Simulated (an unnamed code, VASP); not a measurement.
# One calculation of BaTiO3, two programs

```
CELL_PARAMETERS angstrom
0.00000 2.85798 -2.87415
-3.96333 0.00000 0.00000
0.00000 9.99214 10.03267
ATOMIC_POSITIONS crystal
Ba 0.98954 0.00000 0.78976
Ba 0.99113 0.00000 0.21725
Ba 0.99033 0.00000 0.50351
Ti 0.47596 0.50000 0.07858
Ti 0.47516 0.50000 0.36483
Ti 0.47437 0.50000 0.65108
O 0.50961 0.00000 0.06896
O 0.50881 0.00000 0.35521
O 0.50802 0.00000 0.64146
O 0.01980 0.50000 0.07003
O 0.01900 0.50000 0.35628
O 0.01820 0.50000 0.64253
O 0.50549 0.50000 0.20917
O 0.50469 0.50000 0.49542
O 0.50389 0.50000 0.78167
```

Alike in both runs: task single point; functional r2SCAN; k mesh 6 × 6 × 2; occupations gaussian, width 0.05 eV; no spin polarisation.

|  | VASP | unnamed code |
| --- | --- | --- |
| version | VASP 6.6.1 | unnamed code |
| potentials or method | VASP PAW PBE potentials, release 64 (Ba_sv, Ti_sv, O) | scalar-relativistic, plane waves, PAW |
| plane-wave cutoff (eV) | 520 | 500 |
| valence electrons in the cell | 120 | 120 |

```tsv
	VASP	unnamed code	unnamed code less VASP
gap on the k mesh at the Fermi level (eV)	0.83	0.80	-0.035
least direct gap on the mesh (eV)	1.70	1.65	-0.045
pressure (GPa)	-1.8	-3.4	-1.52
traceless stress, the component that is largest in VASP (GPa)	-0.25	-0.22	+0.027
rms of the force components (eV/Å)	0.368	0.363	-0.0055
```

VASP's potentials were made for PBE, not for r2SCAN. Atom by atom the forces differ by 0.071 eV/Å (rms over components). With one functional, cell and mesh, what is left measures potentials, basis and numerics.

Neither program's run includes spin-orbit coupling.

Run times:

- unnamed code: 56 s of wall time on 2 threads of an Intel Xeon at 2.7 GHz, started by `dft run input.yaml --threads 2 --pin off --max-ram 5120MiB --backend cpu --events-out ev --progress --plain --runs-dir out`.

Each run was timed once on a shared host, so it is rough. A run may also have computed things that aren't shown. The unnamed code was a development build. These times show the scale of the cost.
